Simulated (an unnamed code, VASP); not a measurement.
PbF2 in VASP and in the unnamed code

```xyz
3
Lattice="3.9192 0.0000 0.0000 0.0000 3.9192 0.0000 0.0000 0.0000 3.5486" Properties=species:S:1:pos:R:3 pbc="T T T"
Pb    1.9596    1.9596    0.2247
F     0.0000    0.0000    1.9179
F     0.0000    0.0000    3.3710
```

Alike in both runs: task single point; functional PBE; k mesh 4 × 4 × 6; occupations gaussian, width 0.1 eV; no spin polarisation.

|  | VASP | unnamed code |
| --- | --- | --- |
| version | VASP 6.6.1 | unnamed code |
| potentials or method | VASP PAW PBE potentials, release 64 (Pb_d, F) | scalar-relativistic, plane waves, PAW |
| plane-wave cutoff (eV) | 520 | 420 |
| valence electrons in the cell | 28 | 28 |

|  | VASP | unnamed code | unnamed code less VASP |
| --- | --- | --- | --- |
| gap on the k mesh at the Fermi level (eV) | none | none | - |
| pressure (GPa) | 17.2 | 17.3 | +0.12 |
| traceless stress, the component that is largest in VASP (GPa) | 37.18 | 36.69 | -0.491 |
| rms of the force components (eV/Å) | 5.470 | 5.377 | -0.0933 |

Atom by atom the forces differ by 0.093 eV/Å (rms over components). A gap of «none» marks a metal or a gap that the smearing closes. With one functional, cell and mesh, what is left measures potentials, basis and numerics.

The k mesh is coarse, so the values compare programs but aren't converged. Neither program's run includes spin-orbit coupling.

Run times:

- unnamed code: 1.1 s of wall time on 1 thread of an Intel Xeon 6975P-C (Granite Rapids), started by `dft run input.yaml --threads 1 --pin off --max-ram 2560MiB --backend cpu --events-out ev --progress --plain --runs-dir out`.

Each time is that of a single run on a shared host, so it is rough. A run may also have computed things that aren't shown. The unnamed code was a development build.
